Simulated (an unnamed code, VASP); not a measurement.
## One calculation of TePtS, two programs

The input POSCAR:

```
TePtS
1.0
    3.8426175037      0.0000000000      0.0000000000
   -1.9213087518      3.3445270103      0.0000000000
    0.0000000000      0.0000000000     30.5757022432
Pt S Te
1 1 1
Direct
    0.3364843979      0.6729687959      0.2941398596
    0.6622558928      0.3245117856      0.3378289784
    0.6679263759      0.3358527518      0.2510852873
```

File INCAR.step1:

```
SYSTEM = TePtS
PREC = Accurate ; ENCUT = 520
EDIFF = 1E-5 ; ISMEAR = 0
SIGMA = 0.01 ; LREAL = .False.
LASPH = .True. ; NELM = 60
ALGO = Normal ; ISIF = 2
LWAVE = .True. ; LCHARG = .False.
LDIPOL = .True. ; IDIPOL = 3
DIPOL = 0.5 0.5 0.294 ; NBANDS = 18
GGA = PE ; KPAR = 4
```

File INCAR.step2:

```
SYSTEM = TePtS
PREC = Accurate ; ENCUT = 520
EDIFF = 1E-6 ; ISMEAR = 0
SIGMA = 0.01 ; LREAL = .False.
LASPH = .True. ; NELM = 60
ALGO = Normal ; ISIF = 2
LWAVE = .False. ; LCHARG = .False.
LDIPOL = .True. ; IDIPOL = 3
DIPOL = 0.5 0.5 0.294 ; GGA = PE
LHFCALC = .True. ; HFSCREEN = 0.2079
PRECFOCK = Normal ; NBANDS = 18
ISTART = 1 ; KPAR = 4
```

Contents of KPOINTS:

```
Automatic mesh
0
Gamma
  6 6 1
  0 0 0
```

Input for the unnamed code:

```yaml
crystal:
  lattice:
    - [3.8426175037, 0.0, 0.0]
    - [-1.9213087518, 3.3445270103, 0.0]
    - [0.0, 0.0, 30.5757022432]
  atoms:
    - { symbol: Pt, position: [0.3364843979, 0.6729687959, 0.2941398596] }
    - { symbol: S, position: [0.6622558928, 0.3245117856, 0.3378289784] }
    - { symbol: Te, position: [0.6679263759, 0.3358527518, 0.2510852873] }
  periodic: [true, true, false]
kpoints:
  mp_grid: { grid: [6, 6, 1] }
  band_path:
    path:
      - [0.0, 0.0, 0.0]
      - [0.5, 0.0, 0.0]
      - [0.3333333333, 0.3333333333, 0.0]
      - [0.15, 0.0, 0.0]
      - [0.231771, -0.117187, 0.0]
    npoints: 1
hamiltonian:
  xc: hse06
scf:
  occupations: { method: fixed }
  n_extra_bands: 4
output:
  forces: true
  stress: true
  eigenvalues: true
  write_density: true
  write_potential: true
  elf: true
  volumetric_format: npy
```

Change from the starting cell: uniaxial_x strain -0.5%.

Alike in both runs: task single point; functional HSE06; k mesh 6 × 6 × 1; no spin polarisation.

|  | VASP | unnamed code |
| --- | --- | --- |
| version | VASP 6.6.1 | unnamed code |
| potentials or method | VASP PAW PBE potentials, release 64 (Pt, S, Te) | plane waves, PAW |
| plane-wave cutoff (eV) | 520 | 420 |
| occupations | gaussian, width 0.01 eV | fixed |
| valence electrons in the cell | 22 | 40 |

|  | VASP | unnamed code | unnamed code less VASP |
| --- | --- | --- | --- |
| gap on the k mesh at the Fermi level (eV) | 0.79 | 0.81 | +0.021 |
| rms of the force components (eV/Å) | 0.198 | 0.163 | -0.0352 |

Atom by atom the forces differ by 0.041 eV/Å (rms over components). VASP's potentials hold 22 valence electrons a cell and the unnamed code's 40, so a difference there can come from the potentials and not from the codes. The unnamed code's warnings: stress exchange threshold loose, stress scf threshold loose.

Neither program's run includes spin-orbit coupling.

Cost of the runs:

- unnamed code: 5.2 min of wall time on 4 threads of an Arm Neoverse V2, started by `dft run input.yaml --threads 4 --pin off --max-ram 5529MiB --backend cpu --events-out ev --progress --plain --runs-dir out`.

Each time is that of a single run on a shared host, so it is rough. A time includes anything else that the run computed. The unnamed code was a development build. These times show the scale of the cost.
